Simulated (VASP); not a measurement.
# Si4C: single point with PBE

The system is Si4C.

```
Si C
1.0
     2.78959    0.00000    0.00000
    -1.39479    2.41585    0.00000
     0.00000    0.00000   21.84173
Si C
8 2
Direct
  0.33333 0.66667 0.85000
  0.33333 0.66667 0.05000
  0.33333 0.66667 0.45000
  0.33333 0.66667 0.65000
  0.66667 0.33333 0.95000
  0.66667 0.33333 0.15000
  0.66667 0.33333 0.35000
  0.66667 0.33333 0.55000
  0.33333 0.66667 0.25000
  0.66667 0.33333 0.75000
```

```
Program                : VASP 6.6.1
Task                   : single point
Functional             : PBE
Potentials or basis    : VASP PAW PBE potentials, release 64 (Si, C)
Cutoff                 : 600 eV
k mesh                 : 6 × 6 × 1
Occupations            : gaussian, width 0.1 eV
Spin                   : collinear spin
Starting moments       : [0.0, 0.0, 0.0, 0.0, 0.0, 0.0, 0.0, 0.0, 1.0, 1.0] μB
Dipole correction      : no
Further INCAR settings : ALGO = Normal; EDIFF = 1e-06; NBANDS = 35
```

| Quantity | Value |
| --- | --- |
| Pressure | -10.2 GPa |
| Largest force | 1.515 eV/Å |
| Band gap on the k mesh | zero (filled and empty bands overlap) |
| Net moment | 0.00 μB per cell |
| Valence electrons inside the program's atomic spheres | Si 1.49, 1.54 (each value once); C 2.00 |

Forces in eV/Å, atoms in the order of the input:
```
Si   0.000  0.000 -1.515
Si   0.000  0.000 -0.326
Si   0.000  0.000  0.326
Si   0.000  0.000  1.515
Si   0.000  0.000  0.326
Si   0.000  0.000  1.515
Si   0.000  0.000 -1.515
Si   0.000  0.000 -0.326
C    0.000  0.000  0.000
C    0.000  0.000  0.000
```

Stress tensor (GPa, compression positive):
```
 -5.71   0.00   0.00
  0.00  -5.71   0.00
  0.00   0.00 -19.10
```

Levels at points of the mesh, in eV from the Fermi level:
Spin up:
| k point | band 18 | band 19 | band 20 | band 21 | band 22 | band 23 |
| --- | --- | --- | --- | --- | --- | --- |
| (0.00, 0.00, 0.00) | 3.11 | 3.11 | 3.11 | 4.37 | 6.32 | 7.72 |
| (0.50, 0.00, 0.00) | -2.45 | -1.16 | -1.15 | -0.97 | 0.54 | 1.48 |
Spin down:
| k point | band 17 | band 18 | band 19 | band 20 | band 21 | band 22 | band 23 | band 24 |
| --- | --- | --- | --- | --- | --- | --- | --- | --- |
| (0.00, 0.00, 0.00) | 3.11 | 3.11 | 3.11 | 3.11 | 4.37 | 6.32 | 7.72 | 7.72 |
| (0.50, 0.00, 0.00) | -2.86 | -2.45 | -1.16 | -1.15 | -0.97 | 0.54 | 1.48 | 1.58 |

Run time: 2.4 min on 1 thread of Intel(R) Xeon(R) Processor (Emerald Rapids), with other jobs on the host, peak memory 0.4 GiB.

Caveat: the k points lie up to 0.43 Å⁻¹ apart, too coarse for converged energies and pressures of a metal; forces of over 1 eV/Å act on the atoms, so gaps and moduli don't describe the material at rest.
